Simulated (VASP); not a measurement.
# Sc6Cu5Si6 (a cell with a defect) in VASP: further runs

The runs below take Sc6Cu5Si6 (a cell with a defect) through single point, with PBE+D3(BJ).

All numbers are computed with VASP 6.6.1; they aren't measurements. Logs are shortened: lines on timing, memory, paths and dates and some standing lists are left out, and cuts for length are marked.

### 1 The cell of the first run

The cell holds a defect, 17 atoms: a = 6.511 Å, b = 6.511 Å, c = 8.043 Å, α = 90.00°, β = 90.00°, γ = 120.00°.

### 2 Single point, PBE+D3(BJ)

File INCAR:

```
SYSTEM = Sc6Cu5Si6
  PREC = Accurate
  ENCUT = 520
  EDIFF = 1E-6
  ISMEAR = -1
  SIGMA = 0.05
  LREAL = .False.
  LASPH = .True.
  NELM = 120
  ALGO = Normal
  ISIF = 2
  LWAVE = .False.
  LCHARG = .False.
  GGA = PE
  IVDW = 12
  NELECT = 146.0
  NBANDS = 86
  GGA_COMPAT = .False.
```

File KPOINTS:

```
regular mesh
0
Gamma
  2 2 1
  0 0 0
```

File POSCAR:

```
Sc6Cu5Si6
1.0
    6.5107460000      0.0000000000      0.0000000000
   -3.2553730000      5.6384710000      0.0000000000
    0.0000000000      0.0000000000      8.0429860000
Sc Si Cu
6 6 5
Direct
    0.4886839179      0.5591054738      0.2542712371
    0.5895489128      0.1673858037      0.2349500546
    0.0382762378      0.6941775527      0.2592320812
    0.5040184397      0.5769649254      0.7557640906
    0.6222695008      0.1517610005      0.8108182707
    0.0576779577      0.7422579632      0.7543094070
    0.6894192172      0.4784807796      0.0091135307
    0.3412640565      0.7978758781      0.0045878483
    0.0106777688      0.1584826809      0.2883754864
    0.7078814235      0.4109624755      0.5137644154
    0.3527770322      0.8235743342      0.5072494220
    0.0434947275      0.1941661135      0.8027491282
   -0.0204591836      0.3605410048      0.0441875691
    0.8178865892      0.9299861611     -0.0023250072
    0.1279326079      0.3904427282      0.5607991858
    0.2907906357      0.1431061719      0.4537120915
    0.7902383483      0.9814362794      0.5678115068
```

Potentials or basis: VASP PAW PBE potentials, release 64 (Sc_sv, Si, Cu).

Launch:

```console
cat potpaw_PBE.64/Sc_sv/POTCAR potpaw_PBE.64/Si/POTCAR potpaw_PBE.64/Cu/POTCAR > POTCAR
mpirun -np 1 vasp_std > vasp.out
```

OUTCAR:

```text
SYSTEM = Sc6Cu5Si6
   PREC = Accurate
   ENCUT = 520
   EDIFF = 1E-6
   ISMEAR = -1
   LREAL = .False.
   LASPH = .True.
   NELM = 120
   ISIF = 2
   GGA = PE
   IVDW = 12
   NELECT = 146.0
 IVDW          = 12

 ion  position               nearest neighbor table
   1  0.489  0.559  0.254-   7 2.56  16 2.84   9 2.91   2 2.94  10 2.95   8 2.98  11 3.07  14 3.08
                             3 3.23
   2  0.590  0.167  0.235-   7 2.55  16 2.57  10 2.63  13 2.68   9 2.80   8 2.82   1 2.94  11 2.96
                             3 3.21   3 3.37   5 3.42
   3  0.038  0.694  0.259-  13 2.65  11 2.68   8 2.69   7 2.83  10 2.87  16 2.98   9 3.13   2 3.21
                             1 3.23   2 3.37
   4  0.504  0.577  0.756-   7 2.61  15 2.64  17 2.79  12 2.81  10 2.86  14 2.92   8 2.95  11 3.02
                             6 3.21   5 3.25
   5  0.622  0.152  0.811-   7 2.52  12 2.62   8 2.62  17 2.73  13 2.76  14 2.79  10 2.82  11 3.14
                             4 3.25   6 3.32   2 3.42
   6  0.058  0.742  0.754-  11 2.63   8 2.63  10 2.94   7 2.96  15 2.99  12 3.01  14 3.11   4 3.21
                             5 3.32
   7  0.689  0.478  0.009-  13 2.38   5 2.52   2 2.55   1 2.56   4 2.61  14 2.63   3 2.83   6 2.96

   8  0.341  0.798  0.005-   5 2.62   6 2.63  13 2.66   3 2.69  14 2.78   2 2.82   4 2.95   1 2.98

   9  0.011  0.158  0.288-  16 2.30  13 2.43  15 2.55  17 2.60  14 2.72   2 2.80   1 2.91   3 3.13

  10  0.708  0.411  0.514-  16 2.43   2 2.63   5 2.82  15 2.83   4 2.86   3 2.87   6 2.94   1 2.95

  11  0.353  0.824  0.507-  16 2.35  15 2.48  17 2.55   6 2.63   3 2.68   2 2.96   4 3.02   1 3.07
                             5 3.14
  12  0.043  0.194  0.803-  15 2.24  14 2.25  13 2.36  17 2.43   5 2.62   4 2.81   6 3.01
  13  0.980  0.361  0.044-  12 2.36   7 2.38   9 2.43  14 2.48   3 2.65   8 2.66   2 2.68   5 2.76

  14  0.818  0.930  0.998-  12 2.25  13 2.48   7 2.63   9 2.72   8 2.78   5 2.79   4 2.92   1 3.08
                             6 3.11
  15  0.128  0.390  0.561-  12 2.24  17 2.46  11 2.48  16 2.48   9 2.55   4 2.64  10 2.83   6 2.99

  16  0.291  0.143  0.454-   9 2.30  11 2.35  10 2.43  15 2.48   2 2.57   1 2.84   3 2.98
  17  0.790  0.981  0.568-  12 2.43  15 2.46  11 2.55   9 2.60   5 2.73   4 2.79

  LATTYP: Found a hexagonal cell.
 ALAT       =     6.5107460000
 C/A-ratio  =     1.2353401592

  Lattice vectors:

 A1 = (   6.5107460000,   0.0000000000,   0.0000000000)
 A2 = (  -3.2553730000,   5.6384710000,   0.0000000000)
 A3 = (   0.0000000000,   0.0000000000,   8.0429860000)

Analysis of symmetry for initial positions (statically):
=====================================================================
 Subroutine PRICEL returns:
 Original cell was already a primitive cell.

 Routine SETGRP: Setting up the symmetry group for a
 hexagonal supercell.

 Subroutine GETGRP returns: Found  1 space group operations
 (whereof  1 operations were pure point group operations)
 out of a pool of 24 trial point group operations.

The static configuration has the point symmetry C_1 .

Analysis of symmetry for dynamics (positions and initial velocities):
=====================================================================
 Subroutine PRICEL returns:
 Original cell was already a primitive cell.

 Routine SETGRP: Setting up the symmetry group for a
 hexagonal supercell.

 Subroutine GETGRP returns: Found  1 space group operations
 (whereof  1 operations were pure point group operations)
 out of a pool of 24 trial point group operations.

The dynamic configuration has the point symmetry C_1 .

 Subroutine INISYM returns: Found  1 space group operations
 (whereof  1 operations are pure point group operations),
 and found     1 'primitive' translations

----------------------------------------------------------------------------------------

                                     Primitive cell

  volume of cell :     295.2633

  direct lattice vectors                    reciprocal lattice vectors
     6.510746000  0.000000000  0.000000000     0.153592230  0.088676522  0.000000000
    -3.255373000  5.638471000  0.000000000     0.000000000  0.177353045  0.000000000
     0.000000000  0.000000000  8.042986000     0.000000000  0.000000000  0.124331933

  length of vectors
     6.510746000  6.510745625  8.042986000     0.177353035  0.177353045  0.124331933

  position of ions in fractional coordinates (direct lattice)
     0.488683918  0.559105474  0.254271237
     0.589548913  0.167385804  0.234950055
     0.038276238  0.694177553  0.259232081
     0.504018440  0.576964925  0.755764091
     0.622269501  0.151761001  0.810818271
     0.057677958  0.742257963  0.754309407
[... 9 lines left out ...]
     0.290790636  0.143106172  0.453712092
     0.790238348  0.981436279  0.567811507

  ion indices of the primitive-cell ions
   primitive index   ion index
                 1           1
                 2           2
                 3           3
                 4           4
                 5           5
                 6           6
[... 9 lines left out ...]
                16          16
                17          17

----------------------------------------------------------------------------------------

 KPOINTS: regular mesh

Automatic generation of k-mesh.
 Grid dimensions read from file:
 generate k-points for:    2    2    1

 Generating k-lattice:

  Cartesian coordinates                     Fractional coordinates (reciprocal lattice)
     0.076796115  0.044338261  0.000000000     0.500000000 -0.000000000  0.000000000
     0.000000000  0.088676522  0.000000000     0.000000000  0.500000000  0.000000000
     0.000000000  0.000000000  0.124331933     0.000000000  0.000000000  1.000000000

  Length of vectors
     0.088676517  0.088676522  0.124331933

  Shift w.r.t. Gamma in fractional coordinates (k-lattice)
     0.000000000  0.000000000  0.000000000

 Subroutine IBZKPT returns following result:
 ===========================================

 Found      4 irreducible k-points:

 Following reciprocal coordinates:
            Coordinates               Weight
  0.000000  0.000000  0.000000      1.000000
  0.500000 -0.000000  0.000000      1.000000
  0.000000  0.500000  0.000000      1.000000
  0.500000  0.500000  0.000000      1.000000
   k-points           NKPTS =      4   k-points in BZ     NKDIM =      4   number of bands    NBANDS=     86
   number of dos      NEDOS =    301   number of ions     NIONS =     17
   total plane-waves  NPLWV = 138240
   dimension x,y,z NGX =    48 NGY =   48 NGZ =   60
   dimension x,y,z NGXF=    96 NGYF=   96 NGZF=  120
   ions per type =               6   6   5
   NGX,Y,Z   is equivalent  to a cutoff of  12.26, 12.26, 12.40 a.u.
   NGXF,Y,Z  is equivalent  to a cutoff of  24.51, 24.51, 24.80 a.u.
 SYSTEM =  Sc6Cu5Si6
   PREC   = accura    normal or accurate (medium, high low for compatibility)
   ISTART =      0    job   : 0-new  1-cont  2-samecut
   ICHARG =      2    charge: 1-file 2-atom 10-const
   ISPIN  =      1    spin polarized calculation?
   LNONCOLLINEAR =      F non collinear calculations
   LSORBIT =      F    spin-orbit coupling
   LASPH  =      T    aspherical Exc in radial PAW
   ENCUT  =  520.0 eV  38.22 Ry    6.18 a.u.  12.11 12.11 14.95*2*pi/ulx,y,z
   NELM   =    120;   NELMIN=  2; NELMDL= -5     # of ELM steps
   EDIFF  = 0.1E-05   stopping-criterion for ELM
   LREAL  =      F    real-space projection
   EDIFFG = 0.1E-04   stopping-criterion for IOM
   NSW    =      0    number of steps for IOM
   IBRION =     -1    ionic relax: 0-MD 1-quasi-New 2-CG
   NFREE  =      0    steps in history (QN), initial steepest desc. (CG)
   ISIF   =      2    stress and relaxation
   ISYM   =      2    0-nonsym 1-usesym 2-fastsym
   POTIM  = 0.5000    time-step for ionic-motion
   TEBEG  =    0.0;   TEEND  =   0.0 temperature during run
   PSTRESS=    0.0 pullay stress
   NELECT =     146.0000    total number of electrons
   NUPDOWN=      -1.0000    fix difference up-down
   EMIN   =  10.00;   EMAX   =-10.00  energy-range for DOS
   EFERMI =   0.00;   METHOD = LEGACY
   ISMEAR =    -1;   SIGMA  =   0.05  broadening in eV -4-tet -1-fermi 0-gaus
   EFERMI_NEDOS =   21; number of points for ismear=-14 and -15
   IALGO  =     38    algorithm
   IMIX   =      4    mixing-type and parameters
     AMIX     =   0.40;   BMIX     =  1.00
     AMIX_MAG =   1.60;   BMIX_MAG =  1.00
  volume/ion in A,a.u.               =      17.37       117.21
  Fermi-wavevector in a.u.,A,eV,Ry     =   1.294561  2.446366 22.801856  1.675889
  Thomas-Fermi vector in A             =   2.426136
   LORBIT       =      0    0 simple, 1 ext, 2 COOP (PROOUT), +10 PAW based schemes
   GGA     = PE    functional components
   LHFCALC =     F    Hartree Fock is set to
   AEXX    =    0.0000 exact exchange contribution
   IVDW    =    12    specifies the selected vdW correction
   LEPSILON=     F    determine dielectric tensor
   LRPA    =     F    only Hartree local field effects (RPA)
 non-spin polarized calculation
  energy-cutoff  :      520.00
  volume of cell :      295.26
 maximum number of plane-waves:      7972
   NGX = 25   NGY = 25   NGZ = 29

 number of electron     145.9999991 magnetization

 Free energy of the ion-electron system (eV)
  ---------------------------------------------------
  ext. energy  EPLUGINS =         0.00000000
  ---------------------------------------------------
  free energy    TOTEN  =       -88.13092481 eV

  energy without entropy =      -88.05942253  energy(sigma->0) =      -88.09517367

 E-fermi :   6.1237     XC(G=0): -10.7922

 val. band max:        6.0950461404   @ k =   0.5000   0.5000   0.0000
 cond. band min:       6.1456470266   @ k =   0.5000  -0.0000   0.0000
 fundamental gap:      0.0506008863
 Fermi energy:         6.1237474586

 k-point     1 :       0.0000    0.0000    0.0000
  band No.  band energies     occupation
      1     -43.4243      2.00000
      2     -43.3945      2.00000
      3     -43.2759      2.00000
      4     -43.2739      2.00000
      5     -42.9327      2.00000
      6     -42.8891      2.00000
[... 341 lines left out ...]
     84       8.0826      0.00000
     85       8.1587      0.00000
 [bands above 85 left out]

------------------------ aborting loop because EDIFF is reached ----------------------------------------

 Edisp (eV)   -7.35095

 E8    (eV) :    -3.2768

  FORCE on cell =-STRESS in cart. coord.  units (eV):
  Direction    XX          YY          ZZ          XY          YZ          ZX
  --------------------------------------------------------------------------------------
  -------------------------------------------------------------------------------------
  Total       4.28376    -0.09690     7.85893     1.31371     0.67132    -3.74535
  in kB      23.24482    -0.52580    42.64466     7.12855     3.64274   -20.32327
  external pressure =       21.79 kB  Pullay stress =        0.00 kB

 VOLUME and BASIS-vectors are now :
 -----------------------------------------------------------------------------
  energy-cutoff  :      520.00
  volume of cell :      295.26
      direct lattice vectors                 reciprocal lattice vectors
     6.510746000  0.000000000  0.000000000     0.153592230  0.088676522  0.000000000
    -3.255373000  5.638471000  0.000000000     0.000000000  0.177353045  0.000000000
     0.000000000  0.000000000  8.042986000     0.000000000  0.000000000  0.124331933

 POSITION                                       TOTAL-FORCE (eV/Angst)
 -----------------------------------------------------------------------------------
      1.36160      3.15250      2.04510        -1.577275      1.411659      1.148926
      3.29350      0.94380      1.88970         0.660416     -1.845717      0.212286
     -2.01060      3.91410      2.08500        -0.186223      0.203560      0.711560
      1.40330      3.25320      6.07860        -0.660209      0.453039     -0.211141
      3.55740      0.85570      6.52140        -1.545729     -0.638754     -1.793736
     -2.04080      4.18520      6.06690        -0.468400     -0.783654      0.230280
[... 9 lines left out ...]
      1.42740      0.80690      3.64920        -0.264115     -0.151648      1.133678
      1.95010      5.53380      4.56690        -0.024485     -0.375756     -1.193190
 -----------------------------------------------------------------------------------
    total drift:                               -0.000335     -0.000887     -0.000833

  FREE ENERGIE OF THE ION-ELECTRON SYSTEM (eV)
  ---------------------------------------------------
  free  energy   TOTEN  =       -95.4818785655 eV

  energy  without entropy=      -95.4103762879  energy(sigma->0) =      -95.44612743
```

It took 6.9 min on 1 thread of Intel Xeon 8259CL, shared host; peak memory 0.39 GiB.

Results:

| Quantity | Value |
| --- | --- |
| Free energy | -95.4819 eV |
| Largest force | 2.453 eV/Å |
| Dispersion energy per atom | -0.432 eV |

Forces on the atoms (eV/Å):
```
Sc  -1.577  1.412  1.149
Sc   0.660 -1.846  0.212
Sc  -0.186  0.204  0.712
Sc  -0.660  0.453 -0.211
Sc  -1.546 -0.639 -1.794
Sc  -0.468 -0.784  0.230
Si   0.519  1.790 -0.058
Si   0.968 -0.819  0.700
Si   0.176 -0.212 -0.352
Si   0.098  0.692  0.230
Si   1.482 -0.124  0.195
Si   1.463 -0.147 -0.574
Cu   1.131  0.932 -0.257
Cu  -0.297 -1.371  1.282
Cu  -1.474  0.985 -1.404
Cu  -0.264 -0.152  1.134
Cu  -0.024 -0.376 -1.193
```

Caveat: the k points lie up to 0.78 Å⁻¹ apart; the cell carries a net charge on a neutralising background, which shifts energy and pressure; the cell is charged against a uniform background, so pressure and absolute levels hang on convention; the atoms stand as in a frame of molecular dynamics.

### 3 Single point, PBE+D3(BJ)

File INCAR:

```
SYSTEM = Sc6Cu5Si6
PREC = Accurate
ENCUT = 520
EDIFF = 1E-6
ISMEAR = -1
SIGMA = 0.05
LREAL = .FALSE.
LASPH = .TRUE.
NELM = 120
ALGO = Normal
ISIF = 2
LWAVE = .FALSE.
LCHARG = .FALSE.
GGA = PE
IVDW = 12
NELECT = 146.0
NBANDS = 86
GGA_COMPAT = .FALSE.
```

File KPOINTS:

```
Automatic mesh
0
G
  2 2 1
  0 0 0
```

File POSCAR:

```
Sc6Cu5Si6
1.0
    6.5107460000      0.0000000000      0.0000000000
   -3.2553730000      5.6384710000      0.0000000000
    0.0000000000      0.0000000000      8.0429860000
Sc Si Cu
6 6 5
Direct
    0.5388125979      0.6653222124      0.1429071243
    0.5824696052      0.2219750709      0.1303868986
    0.0733361883      0.7265444834      0.1536742697
    0.5444796228      0.6990192909      0.7114148899
    0.6043154555      0.2148277432      0.7018786306
    0.0486192286      0.7142184468      0.6893459718
    0.7036978477      0.5356061954     -0.0795351378
    0.4169733456      0.9004214086     -0.0827553349
    0.0998383291      0.2103052406      0.1539975328
    0.7089891853      0.5358367543      0.4094623564
    0.3859897479      0.8495742906      0.4404956070
    0.0900483620      0.1937049956      0.6961593617
    0.0773329939      0.4499624100     -0.0964567140
    0.9251797756      0.9830856628     -0.0911974732
    0.1345398786      0.4363416962      0.4339184477
    0.1902388457      0.0529576192      0.4400107124
    0.7811612806      1.0139982985      0.3728963348
```

Potentials or basis: VASP PAW PBE potentials, release 64 (Sc_sv, Si, Cu).

Launch:

```console
cat potpaw_PBE.64/Sc_sv/POTCAR potpaw_PBE.64/Si/POTCAR potpaw_PBE.64/Cu/POTCAR > POTCAR
mpirun -np 1 vasp_std > vasp.out
```

Run time: 6.7 min. Hardware: 1 thread of Intel Xeon 8259CL, shared host; peak memory 0.39 GiB.

The run converged. Its results:

```yaml
Free_energy: -94.8811 eV
Largest_force: 3.008 eV/Å
Dispersion_energy_per_atom: -0.433 eV
```

Forces on the atoms (eV/Å):
```
Sc  -1.433  0.674  1.740
Sc   0.433 -0.806  2.866
Sc  -0.383  0.285  1.026
Sc  -0.073 -0.848 -2.881
Sc  -0.245  0.065 -2.397
Sc   0.017  0.991 -1.409
Si   1.993  0.619 -0.611
Si  -0.808 -1.562  0.879
Si  -0.160 -0.056  0.793
Si   0.422  0.232  0.725
Si   0.374 -0.047 -0.901
Si   0.379  1.103 -2.634
Cu   0.331 -0.437  0.913
Cu  -0.780 -1.001  1.726
Cu  -0.324 -0.378 -0.144
Cu  -0.631  1.030 -0.348
Cu   0.888  0.135  0.654
```

Levels at points of the mesh, in eV from the Fermi level:
```
           k point  band 70  band 71  band 72  band 73  band 74  band 75  band 76  band 77
(0.00, 0.00, 0.00)    -0.84    -0.70    -0.11     0.27     0.30     0.50     0.79     0.91
(0.50, 0.00, 0.00)    -0.73    -0.51    -0.36    -0.07     0.02     0.55     0.93     1.02
(0.00, 0.50, 0.00)    -0.58    -0.47    -0.29    -0.28     0.01     0.50     0.81     1.12
(0.50, 0.50, 0.00)    -0.65    -0.56    -0.31    -0.21     0.00     0.67     0.82     1.03
```

Caveat: the k points lie up to 0.78 Å⁻¹ apart; the cell carries a net charge on a neutralising background, which shifts energy and pressure; the cell is charged against a uniform background, so pressure and absolute levels hang on convention; the atoms stand as in a frame of molecular dynamics.
